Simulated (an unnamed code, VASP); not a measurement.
**One calculation of SnH, two programs**

```
Sn H
1.0
     3.56541    0.00000    0.00000
     0.00000    3.56541    0.00000
     0.00000    0.00000    5.10767
Sn H
2 2
Direct
  0.00000 0.50000 0.27916
  0.50000 0.00000 0.72084
  0.00000 0.00000 0.00000
  0.50000 0.50000 0.00000
```

Alike in both runs: functional PBE; k mesh 6 × 6 × 4; occupations gaussian, width 0.1 eV; no spin polarisation.

The unnamed code relaxed the structure, and its values are those at the end. VASP's run is a single point on that final structure, the one shown.

```csv
,VASP,unnamed code
version,VASP 6.6.1,unnamed code
potentials or method,"VASP PAW PBE potentials, release 64 (Sn_d, H)","scalar-relativistic, plane waves, PAW"
plane-wave cutoff (eV),520,420
valence electrons in the cell,30,30
```

VASP gave:

```
gap on the k mesh at the Fermi level (eV) : none
pressure (GPa)                            : -0.1
rms of the force components (eV/Å)        : 0.007
```

Problem. Estimate the unnamed code's values.

Solution. gap on the k mesh at the Fermi level (eV): none; pressure (GPa): 0.0; rms of the force components (eV/Å): 0.007.

A gap of «none» marks a metal or a gap that the smearing closes. With one functional, cell and mesh, what is left measures potentials, basis and numerics.

Cost of the runs:

- unnamed code: 9.7 s of wall time on 1 thread of an Intel Xeon 6975P-C (Granite Rapids), started by `dft run input.yaml --threads 1 --pin off --max-ram 2560MiB --backend cpu --events-out ev --progress --plain --runs-dir out`.

Each time is that of a single run on a shared host, so it is rough. The unnamed code's time covers its whole relaxation, of 8 steps. The unnamed code was a development build. These times show the scale of the cost.
